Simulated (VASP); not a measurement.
Runs of VASP 6.6.1 on SnO2. The structure is that of space group I4_1/amd (No. 141), or close to it. The cells are those of the table. 

```csv
cell,gap on the mesh (eV),pressure (GPa),largest force (eV/Å)
"a = 6.607 Å, angles 147.8, 147.8, 46.2°, 6 atoms",2.26,13.2,1.88
"a = 5.634 Å, angles 137.2, 137.2, 62.1°, 6 atoms",(a),5.5,1.38
"a = 5.349 Å, angles 132.5, 132.5, 69.4°, 6 atoms",3.53,(c),5.62
"a = 6.088 Å, angles 142.9, 142.9, 53.5°, 6 atoms",2.12,(b),0.86
```

Alike in all rows: task single point; level r2SCAN; potentials or basis VASP PAW PBE potentials, release 64 (Sn_d, O); no spin polarisation; k mesh 10 × 10 × 10; cutoff (eV) 520; smearing gaussian 0.05 eV.

**Question.** Fill in the values left out.

**Answer.** (a) 2.71; (b) 1.5; (c) 25.3.

Caveats: the PAW data sets were made with another functional, which shifts forces and pressure a little; spin-orbit coupling is left out, which moves the levels of the heavy elements; the stress differs along the axes, from -9 to 24 GPa (at least some runs); the stress differs along the axes, from -2 to 21 GPa (at least some runs); the stress differs along the axes, from -3 to 83 GPa (at least some runs); the stress differs along the axes, from -10 to 7 GPa (at least some runs).

A k mesh can miss the band edges, and the runs leave out spin-orbit coupling on Sn.

Timing: 4 timed runs behind this (r2SCAN single point; inputs of 6 atoms) needed 29 to 87 min of wall time each, on one MPI rank of virtual AMD Turin. Launch command: `mpirun -np 1 vasp_std > vasp.out`. The hosts were shared, so the times are rough.
